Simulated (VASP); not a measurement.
# VRu (Pm-3m) in VASP: notebook, part 2 of 2

VASP 6.6.1. Earlier steps stand in the parts before.

## Step 3: Relaxation of cell and atoms, LDA, target pressure 10 GPa, at which the enthalpy is minimised

This run uses another cell than the first one, of 12.72 Å³/atom.

The input, INCAR:

```
SYSTEM = VRu
PREC = Accurate ; ENCUT = 500
EDIFF = 1E-7 ; ISMEAR = -1
SIGMA = 0.15 ; LREAL = .False.
LASPH = .True. ; NELM = 120
ALGO = Normal ; ISIF = 3
LWAVE = .False. ; LCHARG = .False.
GGA = CA ; IBRION = 2
NSW = 80 ; EDIFFG = -0.001
PSTRESS = 100.0 ; GGA_COMPAT = .False.
NELMIN = 4
```

The input, KPOINTS:

```
regular mesh
0
Gamma
  14 14 14
  0 0 0
```

The input, POSCAR:

```
VRu
1.0
    2.9413459093      0.0000000000      0.0000000000
    0.0000000000      2.9413459093      0.0000000000
    0.0000000000      0.0000000000      2.9413459093
V Ru
1 1
Direct
    0.5000000000      0.5000000000      0.5000000000
    0.0000000000      0.0000000000      0.0000000000
```

Potentials or basis: VASP PAW LDA potentials, release 64 (V_sv, Ru_pv).

Launch:

```
$ cat potpaw_LDA.64/V_sv/POTCAR potpaw_LDA.64/Ru_pv/POTCAR > POTCAR
$ mpirun -np 1 vasp_std > vasp.out
```

OUTCAR:

```text
SYSTEM = VRu
   PREC = Accurate
   ENCUT = 500
   EDIFF = 1E-7
   ISMEAR = -1
   LREAL = .False.
   LASPH = .True.
   NELM = 120
   ISIF = 3
   GGA = CA
   IBRION = 2
   NSW = 80
   EDIFFG = -0.001
   PSTRESS = 100.0
   NELMIN = 4

 ion  position               nearest neighbor table
   1  0.500  0.500  0.500-   2 2.55   2 2.55   2 2.55   2 2.55   2 2.55   2 2.55   2 2.55   2 2.55

   2  0.000  0.000  0.000-   1 2.55   1 2.55   1 2.55   1 2.55   1 2.55   1 2.55   1 2.55   1 2.55

  LATTYP: Found a simple cubic cell.
 ALAT       =     2.9413459093

  Lattice vectors:

 A1 = (   2.9413459093,   0.0000000000,   0.0000000000)
 A2 = (   0.0000000000,   2.9413459093,   0.0000000000)
 A3 = (   0.0000000000,   0.0000000000,   2.9413459093)

Analysis of symmetry for initial positions (statically):
=====================================================================
 Subroutine PRICEL returns:
 Original cell was already a primitive cell.

 Routine SETGRP: Setting up the symmetry group for a
 simple cubic supercell.

 Subroutine GETGRP returns: Found 48 space group operations
 (whereof 48 operations were pure point group operations)
 out of a pool of 48 trial point group operations.

The static configuration has the point symmetry O_h .

Analysis of symmetry for dynamics (positions and initial velocities):
=====================================================================
 Subroutine PRICEL returns:
 Original cell was already a primitive cell.

 Routine SETGRP: Setting up the symmetry group for a
 simple cubic supercell.

 Subroutine GETGRP returns: Found 48 space group operations
 (whereof 48 operations were pure point group operations)
 out of a pool of 48 trial point group operations.

The dynamic configuration has the point symmetry O_h .

 Subroutine INISYM returns: Found 48 space group operations
 (whereof 48 operations are pure point group operations),
 and found     1 'primitive' translations

----------------------------------------------------------------------------------------

                                     Primitive cell

  volume of cell :      25.4471

  direct lattice vectors                    reciprocal lattice vectors
     2.941345909  0.000000000  0.000000000     0.339980414  0.000000000  0.000000000
     0.000000000  2.941345909  0.000000000     0.000000000  0.339980414  0.000000000
     0.000000000  0.000000000  2.941345909     0.000000000  0.000000000  0.339980414

  length of vectors
     2.941345909  2.941345909  2.941345909     0.339980414  0.339980414  0.339980414

  position of ions in fractional coordinates (direct lattice)
     0.500000000  0.500000000  0.500000000
     0.000000000  0.000000000  0.000000000

  ion indices of the primitive-cell ions
   primitive index   ion index
                 1           1
                 2           2

----------------------------------------------------------------------------------------

 KPOINTS: regular mesh

[... 26 lines left out ...]
  0.142857  0.000000  0.000000      6.000000
  0.214286  0.000000  0.000000      6.000000
  0.285714  0.000000  0.000000      6.000000
  0.357143  0.000000  0.000000      6.000000
[... 16 lines left out ...]
  0.285714  0.214286  0.000000     24.000000
  0.357143  0.214286  0.000000     24.000000
 [... further k-points ...]
   k-points           NKPTS =    120   k-points in BZ     NKDIM =    120   number of bands    NBANDS=     17
   number of dos      NEDOS =    301   number of ions     NIONS =      2
   total plane-waves  NPLWV =  13824
   dimension x,y,z NGX =    24 NGY =   24 NGZ =   24
   dimension x,y,z NGXF=    48 NGYF=   48 NGZF=   48
   ions per type =               1   1
   NGX,Y,Z   is equivalent  to a cutoff of  13.56, 13.56, 13.56 a.u.
   NGXF,Y,Z  is equivalent  to a cutoff of  27.13, 27.13, 27.13 a.u.
 SYSTEM =  VRu
   PREC   = accura    normal or accurate (medium, high low for compatibility)
   ISTART =      0    job   : 0-new  1-cont  2-samecut
   ICHARG =      2    charge: 1-file 2-atom 10-const
   ISPIN  =      1    spin polarized calculation?
   LNONCOLLINEAR =      F non collinear calculations
   LSORBIT =      F    spin-orbit coupling
   LASPH  =      T    aspherical Exc in radial PAW
   ENCUT  =  500.0 eV  36.75 Ry    6.06 a.u.   5.36  5.36  5.36*2*pi/ulx,y,z
   NELM   =    120;   NELMIN=  4; NELMDL= -5     # of ELM steps
   EDIFF  = 0.1E-06   stopping-criterion for ELM
   LREAL  =      F    real-space projection
   EDIFFG = -.1E-02   stopping-criterion for IOM
   NSW    =     80    number of steps for IOM
   IBRION =      2    ionic relax: 0-MD 1-quasi-New 2-CG
   NFREE  =      1    steps in history (QN), initial steepest desc. (CG)
   ISIF   =      3    stress and relaxation
   ISYM   =      2    0-nonsym 1-usesym 2-fastsym
   POTIM  = 0.5000    time-step for ionic-motion
   TEBEG  =    0.0;   TEEND  =   0.0 temperature during run
   PSTRESS=  100.0 pullay stress
   NELECT =      27.0000    total number of electrons
   NUPDOWN=      -1.0000    fix difference up-down
   EMIN   =  10.00;   EMAX   =-10.00  energy-range for DOS
   EFERMI =   0.00;   METHOD = LEGACY
   ISMEAR =    -1;   SIGMA  =   0.15  broadening in eV -4-tet -1-fermi 0-gaus
   EFERMI_NEDOS =   21; number of points for ismear=-14 and -15
   IALGO  =     38    algorithm
   IMIX   =      4    mixing-type and parameters
     AMIX     =   0.40;   BMIX     =  1.00
     AMIX_MAG =   1.60;   BMIX_MAG =  1.00
  volume/ion in A,a.u.               =      12.72        85.86
  Fermi-wavevector in a.u.,A,eV,Ry     =   1.669744  3.155359 37.933672  2.788046
  Thomas-Fermi vector in A             =   2.755363
   LORBIT       =      0    0 simple, 1 ext, 2 COOP (PROOUT), +10 PAW based schemes
   GGA     = CA    functional components
   LHFCALC =     F    Hartree Fock is set to
   AEXX    =    0.0000 exact exchange contribution
   IVDW    =     0    specifies the selected vdW correction
   LEPSILON=     F    determine dielectric tensor
   LRPA    =     F    only Hartree local field effects (RPA)
 conjugate gradient relaxation of ions
 non-spin polarized calculation
  energy-cutoff  :      500.00
  volume of cell :       25.45
 maximum number of plane-waves:       672
 NGX is ok and might be reduce to    24

--------------------------------------- Ionic step        1  -------------------------------------------

 number of electron      27.0000010 magnetization

 Free energy of the ion-electron system (eV)
  ---------------------------------------------------
  ext. energy  EPLUGINS =         0.00000000
  ---------------------------------------------------
  free energy    TOTEN  =       -21.15710254 eV

  energy without entropy =      -20.95556436  energy(sigma->0) =      -21.05633345

------------------------ aborting loop because EDIFF is reached ----------------------------------------

  FORCE on cell =-STRESS in cart. coord.  units (eV):
  Direction    XX          YY          ZZ          XY          YZ          ZX
  --------------------------------------------------------------------------------------
  -------------------------------------------------------------------------------------
  Total        0.6044372      0.6044372      0.6044372      0.0000000     -0.0000000     -0.0000000
  in kB       38.0560296     38.0560296     38.0560296      0.0000000     -0.0000000     -0.0000000
  external PRESSURE =     -61.9439704 kB  Pullay stress =     100.0000000 kB
[... 101 lines left out ...]
--------------------------------------- Ionic step        4  -------------------------------------------

 number of electron      27.0000013 magnetization

 Free energy of the ion-electron system (eV)
  ---------------------------------------------------
  ext. energy  EPLUGINS =         0.00000000
  ---------------------------------------------------
  free energy    TOTEN  =       -21.13619080 eV

  energy without entropy =      -20.93986325  energy(sigma->0) =      -21.03802702

 E-fermi :  13.0528     XC(G=0): -14.2966

 val. band max:       13.0438885536   @ k =   0.3571   0.2857   0.0714
 cond. band min:      13.0576451633   @ k =   0.2143   0.0714   0.0714
 fundamental gap:      0.0137566097
 Fermi energy:        13.0528019875

 k-point     1 :       0.0000    0.0000    0.0000
  band No.  band energies     occupation
      1     -50.9191      2.00000
      2     -30.0269      2.00000
      3     -30.0269      2.00000
      4     -30.0269      2.00000
      5     -25.0582      2.00000
      6     -25.0582      2.00000
[... 457 lines left out ...]
      4     -29.9719      2.00000
      5     -25.2529      2.00000
      6     -25.1358      2.00000
[... 9 lines left out ...]
     16      13.9066      0.00672
     17      14.3441      0.00036

 [... further k-points ...]

------------------------ aborting loop because EDIFF is reached ----------------------------------------

  FORCE on cell =-STRESS in cart. coord.  units (eV):
  Direction    XX          YY          ZZ          XY          YZ          ZX
  --------------------------------------------------------------------------------------
  -------------------------------------------------------------------------------------
  Total        1.5561008      1.5561008      1.5561008      0.0000000      0.0000000     -0.0000000
  in kB       99.8935604     99.8935604     99.8935604      0.0000000      0.0000000     -0.0000000
  external PRESSURE =      -0.1064396 kB  Pullay stress =     100.0000000 kB
[... 21 lines left out ...]
  energy  without entropy=      -20.9398632521  energy(sigma->0) =      -21.03802702

  enthalpy is  TOTEN    =       -19.5784319745 eV   P V=        1.5577588228

 reached required accuracy - stopping structural energy minimisation
```

Run time: 82 s. Hardware: 1 thread of Intel Xeon (Emerald Rapids), shared host; peak memory 0.18 GiB.

What came out:

| Quantity | Value |
| --- | --- |
| Free energy | -21.1362 eV |
| Relaxed volume | 12.48 Å³/atom |
| Relaxed cell | a = 2.922 Å, b = 2.922 Å, c = 2.922 Å, α = 90.00°, β = 90.00°, γ = 90.00° |
| Space group after relaxing (to 0.1 Å) | Pm-3m (No. 221) |
| Energy change on relaxing (the run minimises the enthalpy) | +10.5 meV/atom |
| Ionic steps | 4 |
| Pressure after relaxing | 10.0 GPa |
| Band gap on the k mesh | zero (an odd number of electrons rules out a gap without spin polarisation) |

Step by step:
```
step  energy change (eV)  largest force (eV/Å)  pressure (GPa)  volume (Å³)
   1              0.0000                0.0000            3.81        25.45
   2              0.1753                0.0000           29.54        23.68
   3              0.0203                0.0000            9.87        24.97
   4              0.0209                0.0000            9.99        24.96
```

Final structure:
```cif
data_structure
_symmetry_space_group_name_H-M 'P 1'
_symmetry_Int_Tables_number 1
_cell_length_a 2.9224
_cell_length_b 2.9224
_cell_length_c 2.9224
_cell_angle_alpha 90.000
_cell_angle_beta 90.000
_cell_angle_gamma 90.000
_cell_volume 24.96
loop_
_atom_site_label
_atom_site_type_symbol
_atom_site_fract_x
_atom_site_fract_y
_atom_site_fract_z
_atom_site_occupancy
V1 V 0.50000 0.50000 0.50000 1
Ru1 Ru 0.00000 0.00000 0.00000 1
```

Levels at points of the mesh, in eV from the Fermi level:
```tsv
k point	band 10	band 11	band 12	band 13	band 14	band 15	band 16	band 17
(0.00, 0.00, 0.00)	-6.27	-2.25	-2.25	-2.25	0.74	0.74	2.57	2.57
(0.50, 0.00, 0.00)	-3.90	-2.40	-2.40	-2.09	-0.89	-0.40	-0.40	0.75
(0.50, 0.50, 0.00)	-4.12	-4.12	0.33	0.44	1.00	1.09	1.09	1.72
(0.50, 0.50, 0.50)	-4.49	-2.30	-2.30	-2.30	0.43	0.43	1.79	1.79
```

Caveat: the cell is relaxed towards a set pressure, so the run minimises the enthalpy, not the energy. Zero-point motion and thermal expansion aren't in these numbers.

The gap in the log of VASP goes by the Fermi energy; the results here count the filled bands.